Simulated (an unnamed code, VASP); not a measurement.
InSe: VASP beside the unnamed code

```xyz
4
Lattice="5.7157 -2.0549 0.0681 5.7157 2.0549 0.0681 -1.6365 0.0000 4.3859" Properties=species:S:1:pos:R:3 pbc="T T T"
In   -0.2763    0.0000    4.2109
In   10.0712    0.0000    0.3113
Se    3.3270    0.0000    1.6083
Se    6.4679    0.0000    2.9139
```

Change from the starting cell: uniaxial_x strain -2.8%.

Alike in both runs: task single point; functional r2SCAN; k mesh 6 × 6 × 6; no spin polarisation.

|  | VASP | unnamed code |
| --- | --- | --- |
| version | VASP 6.6.1 | unnamed code |
| potentials or method | VASP PAW PBE potentials, release 64 (In_d, Se) | plane waves, PAW |
| plane-wave cutoff (eV) | 520 | 500 |
| occupations | gaussian, width 0.01 eV | fixed |
| valence electrons in the cell | 38 | 58 |

|  | VASP | unnamed code | unnamed code less VASP |
| --- | --- | --- | --- |
| gap on the k mesh at the Fermi level (eV) | 1.20 | 1.21 | +0.006 |
| pressure (GPa) | 2.8 | 2.8 | -0.01 |
| traceless stress, the component that is largest in VASP (GPa) | 1.66 | 1.65 | -0.011 |
| rms of the force components (eV/Å) | 0.006 | 0.013 | +0.0069 |

VASP's potentials were made for PBE, not for r2SCAN. Atom by atom the forces differ by 0.008 eV/Å (rms over components). VASP's potentials hold 38 valence electrons a cell and the unnamed code's 58, so a difference there can come from the potentials and not from the codes.

Cost of the runs:

|  | VASP | unnamed code |
| --- | --- | --- |
| wall time | not given | 27 s |
| run on | 1 core | 4 threads |
| processor | Intel Xeon 6975P-C (Granite Rapids) | Intel Xeon at 2.5 GHz (Skylake/Cascade Lake) |
| launch command | `mpirun -np 1 vasp_std > vasp.out` | `dft run input.yaml --threads 4 --pin off --max-ram 4608MiB --backend cpu --events-out ev --progress --plain --runs-dir out` |

Each time is that of a single run on a shared host, so it is rough. A time includes anything else that the run computed. The unnamed code was a development build. These times show the scale of the cost.
